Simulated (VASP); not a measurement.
# KCd2P2 (P-3m1) in VASP: a series of runs, part 2 of 2

VASP 6.6.1.

## (4) Relaxation of cell and atoms, PBE

This run uses another cell than the first one, of 27.89 Å³/atom.

File INCAR:

```
PREC     = Accurate       # precision mode
ENCUT    = 500            # plane-wave cutoff, eV
EDIFF    = 1E-7           # SCF threshold, eV
ISMEAR   = 0              # smearing method
SIGMA    = 0.1            # smearing width, eV
LREAL    = False          # projectors in reciprocal space
LASPH    = True           # aspherical terms in the spheres
NELM     = 120            # most SCF steps
ALGO     = Normal         # electronic algorithm
ISIF     = 3              # what is computed and relaxed
LWAVE    = False          # write WAVECAR
LCHARG   = False          # write CHGCAR
GGA      = PE             # functional
IBRION   = 2              # ionic algorithm
NSW      = 90             # ionic steps
EDIFFG   = -0.04          # ionic threshold
GGA_COMPAT= False        
NELMIN   = 4
```

File KPOINTS:

```
regular mesh
0
Gamma
  6 6 2
```

File POSCAR:

```
KCd2P2
1.0
    4.5259615500      0.0000000000      0.0000000000
   -2.2629807800      3.9195976800      0.0000000000
    0.0000000000      0.0000000000      7.8618988100
K Cd P
1 2 2
Direct
    0.0000000000      0.0000000000      0.0000000000
    0.3333333300      0.6666666700      0.6383000000
    0.6666666700      0.3333333300      0.3617000000
    0.3333333300      0.6666666700      0.2684000100
    0.6666666700      0.3333333300      0.7315999900
```

Potentials or basis: VASP PAW PBE potentials, release 64 (K_sv, Cd, P).

Launch:

```console
> cat potpaw_PBE.64/K_sv/POTCAR potpaw_PBE.64/Cd/POTCAR potpaw_PBE.64/P/POTCAR > POTCAR
> mpirun -np 1 vasp_std > vasp.out
```

OUTCAR:

```text
PREC = Accurate
   ENCUT = 500
   EDIFF = 1E-7
   ISMEAR = 0
   LREAL = False
   LASPH = True
   NELM = 120
   ISIF = 3
   GGA = PE
   IBRION = 2
   NSW = 90
   EDIFFG = -0.04
   NELMIN = 4

 ion  position               nearest neighbor table
   1  0.000  0.000  0.000-   4 3.36   5 3.36   5 3.36   4 3.36   5 3.36   4 3.36
   2  0.333  0.667  0.638-   5 2.71   5 2.71   5 2.71   4 2.91   3 3.40   3 3.40   3 3.40
   3  0.667  0.333  0.362-   4 2.71   4 2.71   4 2.71   5 2.91   2 3.40   2 3.40   2 3.40
   4  0.333  0.667  0.268-   3 2.71   3 2.71   3 2.71   2 2.91   1 3.36   1 3.36   1 3.36
   5  0.667  0.333  0.732-   2 2.71   2 2.71   2 2.71   3 2.91   1 3.36   1 3.36   1 3.36

  LATTYP: Found a hexagonal cell.
 ALAT       =     4.5259615500
 C/A-ratio  =     1.7370670791

  Lattice vectors:

 A1 = (   4.5259615500,   0.0000000000,   0.0000000000)
 A2 = (  -2.2629807800,   3.9195976800,   0.0000000000)
 A3 = (   0.0000000000,   0.0000000000,   7.8618988100)

Analysis of symmetry for initial positions (statically):
=====================================================================
 Subroutine PRICEL returns:
 Original cell was already a primitive cell.
[... 168 lines left out ...]

------------------------ aborting loop because EDIFF is reached ----------------------------------------

  FORCE on cell =-STRESS in cart. coord.  units (eV):
  Direction    XX          YY          ZZ          XY          YZ          ZX
  --------------------------------------------------------------------------------------
  -------------------------------------------------------------------------------------
  Total       -3.2592277     -3.2592277     -1.6674197      0.0000000      0.0000000      0.0000000
  in kB      -37.4408319    -37.4408319    -19.1547152      0.0000000      0.0000000      0.0000000
  external PRESSURE =     -31.3454597 kB  Pullay stress =       0.0000000 kB
[... 98 lines left out ...]
  FREE ENERGIE OF THE ION-ELECTRON SYSTEM (eV)
  ---------------------------------------------------
  free  energy   TOTEN  =       -14.1593744706 eV

  energy  without entropy=      -14.1433275666  energy(sigma->0) =      -14.15135102

[... ionic steps 4 to 7 ...]

--------------------------------------- Ionic step        8  -------------------------------------------

 number of electron      43.0000007 magnetization

------------------------ aborting loop because EDIFF is reached ----------------------------------------
[... 73 lines left out ...]
--------------------------------------- Ionic step       10  -------------------------------------------

 number of electron      43.0000005 magnetization

 Free energy of the ion-electron system (eV)
  ---------------------------------------------------
  ext. energy  EPLUGINS =         0.00000000
  ---------------------------------------------------
  free energy    TOTEN  =       -14.20134891 eV

  energy without entropy =      -14.18734179  energy(sigma->0) =      -14.19434535

 E-fermi :   1.4685     XC(G=0):  -8.9458

 val. band max:        1.4383041632   @ k =   0.3333   0.0000   0.5000
 cond. band min:       1.4748884857   @ k =   0.0000   0.0000   0.0000
 fundamental gap:      0.0365843225
 Fermi energy:         1.4684543411

 k-point     1 :       0.0000    0.0000    0.0000
  band No.  band energies     occupation
      1     -28.2285      2.00000
      2     -11.7812      2.00000
      3     -11.6997      2.00000
      4     -11.6997      2.00000
      5      -8.6204      2.00000
      6      -8.2734      2.00000
[... 413 lines left out ...]
  FREE ENERGIE OF THE ION-ELECTRON SYSTEM (eV)
  ---------------------------------------------------
  free  energy   TOTEN  =       -14.2013489063 eV

  energy  without entropy=      -14.1873417888  energy(sigma->0) =      -14.19434535

 reached required accuracy - stopping structural energy minimisation
```

CONTCAR:

```text
KCd2P2
   1.00000000000000
     4.3584002260726251    0.0000000002158856    0.0000000000000000
    -2.1792001176642386    3.7744853165507974   -0.0000000000000000
     0.0000000000000001   -0.0000000000000000    8.0263568372701926
  K               Cd              P
     1     2     2
Direct
     1.0000000000000000    0.0000000000000000    0.0000000000000000
     0.3333333300000021    0.6666666699999979    0.6296677670051309
     0.6666666699999979    0.3333333300000021    0.3703322329948691
     0.3333333300000021    0.6666666699999979    0.2822504517955590
     0.6666666699999979    0.3333333300000021    0.7177495482044408

  0.00000000E+00  0.00000000E+00  0.00000000E+00
  0.00000000E+00  0.00000000E+00  0.00000000E+00
  0.00000000E+00  0.00000000E+00  0.00000000E+00
  0.00000000E+00  0.00000000E+00  0.00000000E+00
  0.00000000E+00  0.00000000E+00  0.00000000E+00
```

It took 8.4 min on 1 thread of AMD EPYC 7R43 (Zen 3), shared host; peak memory 0.26 GiB.

What came out:

- Free energy: -14.2013 eV
- Relaxed volume: 26.41 Å³/atom
- Relaxed cell: a = 4.358 Å, b = 4.358 Å, c = 8.026 Å, α = 90.00°, β = 90.00°, γ = 120.00°
- Space group after relaxing (to 0.1 Å): P-3m1 (No. 164)
- Energy gained by relaxing: 39.2 meV/atom
- Ionic steps: 10
- Pressure after relaxing: 0.0 GPa
- Largest force after relaxing: 0.034 eV/Å
- Band gap on the k mesh: zero (an odd number of electrons rules out a gap without spin polarisation)

Forces on the atoms (eV/Å):
```
K    0.000  0.000  0.000
Cd   0.000  0.000 -0.025
Cd   0.000  0.000  0.025
P    0.000  0.000 -0.034
P    0.000  0.000  0.034
```

Stress tensor (GPa, compression positive):
```
-0.06  0.00  0.00
 0.00 -0.06  0.00
 0.00  0.00  0.11
```

The path:
```
step  energy change (eV)  largest force (eV/Å)  pressure (GPa)  volume (Å³)
   1              0.0000                0.6143           -3.13       139.47
   2             -0.1531                0.2589            0.06       128.73
   3             -0.1540                0.2268            0.36       127.95
   4             -0.1661                0.1868            0.31       128.55
   5             -0.1888                0.1155            0.21       130.34
   6             -0.1719                0.1770            0.19       133.80
   7             -0.1927                0.1013            0.20       131.36
   8             -0.1947                0.0598           -0.26       132.78
   9             -0.1947                0.0663           -0.19       132.55
  10             -0.1960                0.0338            0.00       132.04
```

Final structure:
```
CELL_PARAMETERS angstrom
4.35840 0.00000 0.00000
-2.17920 3.77449 0.00000
0.00000 0.00000 8.02636
ATOMIC_POSITIONS crystal
K 0.00000 0.00000 0.00000
Cd 0.33333 0.66667 0.62967
Cd 0.66667 0.33333 0.37033
P 0.33333 0.66667 0.28225
P 0.66667 0.33333 0.71775
```

Caveat: the k points lie up to 0.39 Å⁻¹ apart in the final cell, too coarse for converged energies and pressures of a metal.

## (5) Single point, PBE

File INCAR:

```
PREC     = Accurate       # precision mode
ENCUT    = 500            # plane-wave cutoff, eV
EDIFF    = 1E-6           # SCF threshold, eV
ISMEAR   = 0              # smearing method
SIGMA    = 0.1            # smearing width, eV
LREAL    = False          # projectors in reciprocal space
LASPH    = True           # aspherical terms in the spheres
NELM     = 120            # most SCF steps
ALGO     = Normal         # electronic algorithm
ISIF     = 2              # what is computed and relaxed
LWAVE    = False          # write WAVECAR
LCHARG   = True           # write CHGCAR
GGA      = PE             # functional
LELF     = True           # ELF
LVHAR    = True         
NBANDS   = 30             # bands
GGA_COMPAT= False
```

File KPOINTS:

```
regular mesh
0
Gamma
  12 12 6
```

File POSCAR:

```
KCd2P2
1.0
    4.3588618671      0.0000000000      0.0000000000
   -2.1794309335      3.7748851085      0.0000000000
    0.0000000000      0.0000000000      8.0069019697
K Cd P
1 2 2
Direct
    0.0000000000      0.0000000000      0.0000000000
    0.3333333333      0.6666666667      0.6284386995
    0.6666666667      0.3333333333      0.3715613005
    0.3333333333      0.6666666667      0.2826990127
    0.6666666667      0.3333333333      0.7173009873
```

Launch:

```console
> cat potpaw_PBE.64/K_sv/POTCAR potpaw_PBE.64/Cd/POTCAR potpaw_PBE.64/P/POTCAR > POTCAR
> mpirun -np 1 vasp_std > vasp.out
```

It took 8 min on 1 thread of AMD EPYC 7R43 (Zen 3), shared host; peak memory 0.43 GiB.

Results (log left out):

```
Free energy            : -14.1699 eV
Pressure               : 0.2 GPa
Largest force          : 0.032 eV/Å
Band gap on the k mesh : zero (an odd number of electrons rules out a gap without spin polarisation)
```

Forces in eV/Å, atoms in the order of the input:
```
K    0.000  0.000  0.000
Cd   0.000  0.000  0.000
Cd   0.000  0.000  0.000
P    0.000  0.000 -0.032
P    0.000  0.000  0.032
```

Stress tensor (GPa, compression positive):
```
0.21 0.00 0.00
0.00 0.21 0.00
0.00 0.00 0.12
```

Levels at points of the mesh, in eV from the Fermi level:
```csv
k point,band 20,band 21,band 22,band 23,band 24,band 25
"(0.00, 0.00, 0.00)",0.42,0.68,0.68,1.58,1.77,4.04
"(0.50, 0.00, 0.00)",-1.30,-0.58,-0.31,2.56,3.49,3.92
"(0.00, 0.00, 0.50)",0.04,0.55,0.55,1.81,2.39,4.35
"(0.50, 0.00, 0.50)",-1.35,-0.24,-0.20,2.84,3.15,3.49
```

## (6) Relaxation of cell and atoms, PBE

File INCAR:

```
PREC = Accurate ; ENCUT = 500
EDIFF = 1E-7 ; ISMEAR = 0
SIGMA = 0.1 ; LREAL = False
LASPH = True ; NELM = 120
ALGO = Normal ; ISIF = 3
LWAVE = False ; LCHARG = False
GGA = PE ; IBRION = 2
NSW = 100 ; EDIFFG = -0.01
GGA_COMPAT = False ; NELMIN = 4
```

KPOINTS is that of step 5.

File POSCAR:

```
KCd2P2
1.0
    4.3477178704      0.0000000000      0.0000000000
   -2.1738589352      3.7652341243      0.0000000000
    0.0000000000      0.0000000000      8.0341183422
K Cd P
1 2 2
Direct
    0.0000000000      0.0000000000      0.0000000000
    0.3333333333      0.6666666667      0.6279753434
    0.6666666667      0.3333333333      0.3720246566
    0.3333333333      0.6666666667      0.2809168628
    0.6666666667      0.3333333333      0.7190831372
```

Potentials or basis: VASP PAW PBE potentials, release 64 (K_sv, Cd, P).

Launch:

```console
> cat potpaw_PBE.64/K_sv/POTCAR potpaw_PBE.64/Cd/POTCAR potpaw_PBE.64/P/POTCAR > POTCAR
> mpirun -np 1 vasp_std > vasp.out
```

It took 29 min on 1 thread of AMD EPYC 7R43 (Zen 3), shared host; peak memory 0.46 GiB.

The run converged. Its results:

- Free energy: -14.1702 eV
- Relaxed volume: 26.40 Å³/atom
- Relaxed cell: a = 4.362 Å, b = 4.362 Å, c = 8.010 Å, α = 90.00°, β = 90.00°, γ = 120.00°
- Space group after relaxing (to 0.1 Å): P-3m1 (No. 164)
- Energy gained by relaxing: 0.3 meV/atom
- Ionic steps: 7
- Pressure after relaxing: 0.0 GPa
- Band gap on the k mesh: zero (an odd number of electrons rules out a gap without spin polarisation)

Forces in eV/Å, atoms in the order of the input:
```
K    0.000  0.000  0.000
Cd   0.000  0.000  0.003
Cd   0.000  0.000 -0.003
P    0.000  0.000  0.002
P    0.000  0.000 -0.002
```

Step by step:
```
step  energy change (eV)  largest force (eV/Å)  pressure (GPa)  volume (Å³)
   1              0.0000                0.0359            0.13       131.52
   2             -0.0008                0.0369            0.00       131.92
   3             -0.0010                0.0371           -0.10       132.27
   4             -0.0012                0.0145           -0.01       132.05
   5             -0.0013                0.0157            0.00       132.03
   6             -0.0013                0.0121            0.01       132.03
   7             -0.0013                0.0028            0.04       132.02
```

Final structure:
```
K Cd P
1.0
     4.36244    0.00000    0.00000
    -2.18122    3.77798    0.00000
     0.00000    0.00000    8.01012
K Cd P
1 2 2
Direct
  0.00000 0.00000 0.00000
  0.33333 0.66667 0.62810
  0.66667 0.33333 0.37190
  0.33333 0.66667 0.28203
  0.66667 0.33333 0.71797
```

Levels at points of the mesh, in eV from the Fermi level:
| k point | band 20 | band 21 | band 22 | band 23 | band 24 | band 25 |
| --- | --- | --- | --- | --- | --- | --- |
| (0.00, 0.00, 0.00) | 0.42 | 0.68 | 0.68 | 1.57 | 1.76 | 4.05 |
| (0.50, 0.00, 0.00) | -1.29 | -0.58 | -0.30 | 2.57 | 3.48 | 3.92 |
| (0.00, 0.00, 0.50) | 0.05 | 0.54 | 0.54 | 1.80 | 2.39 | 4.37 |
| (0.50, 0.00, 0.50) | -1.33 | -0.23 | -0.20 | 2.85 | 3.14 | 3.50 |

## (7) Summary

| task | cell | k mesh | gap on the mesh (eV) | pressure (GPa) | relaxed volume (Å³/atom) | largest force (eV/Å) |
| --- | --- | --- | --- | --- | --- | --- |
| single point | a = 4.348, b = 4.348, c = 8.034 Å, angles 90.0, 90.0, 120.0°, 5 atoms, atomic positions A | 6 × 6 × 2 | none | 0.1 | - | - |
| single point | a = 4.526, b = 4.526, c = 7.862 Å, angles 90.0, 90.0, 120.0°, 5 atoms, atomic positions B | 6 × 6 × 2 | none | -3.1 | - | 0.61 |
| relaxation of cell and atoms | relaxed from a = 4.526, b = 4.526, c = 7.862 Å, angles 90.0, 90.0, 120.0°, 5 atoms, atomic positions B | 6 × 6 × 2 | none | 0.0 | 26.41 | 0.03 |
| single point | a = 4.359, b = 4.359, c = 8.007 Å, angles 90.0, 90.0, 120.0°, 5 atoms, atomic positions C | 12 × 12 × 6 | none | 0.2 | - | 0.03 |
| relaxation of cell and atoms | relaxed from a = 4.348, b = 4.348, c = 8.034 Å, angles 90.0, 90.0, 120.0°, 5 atoms, atomic positions A | 12 × 12 × 6 | none | 0.0 | 26.40 | - |

Alike in all rows: level PBE; potentials or basis VASP PAW PBE potentials, release 64 (K_sv, Cd, P); no spin polarisation; cutoff (eV) 500; smearing gaussian 0.1 eV.

Caveats: some runs use coarse meshes.

Total energies depend on the potentials used, so only differences within one code and one set of settings carry meaning.

The gap in the log of VASP goes by the Fermi energy; the results here count the filled bands.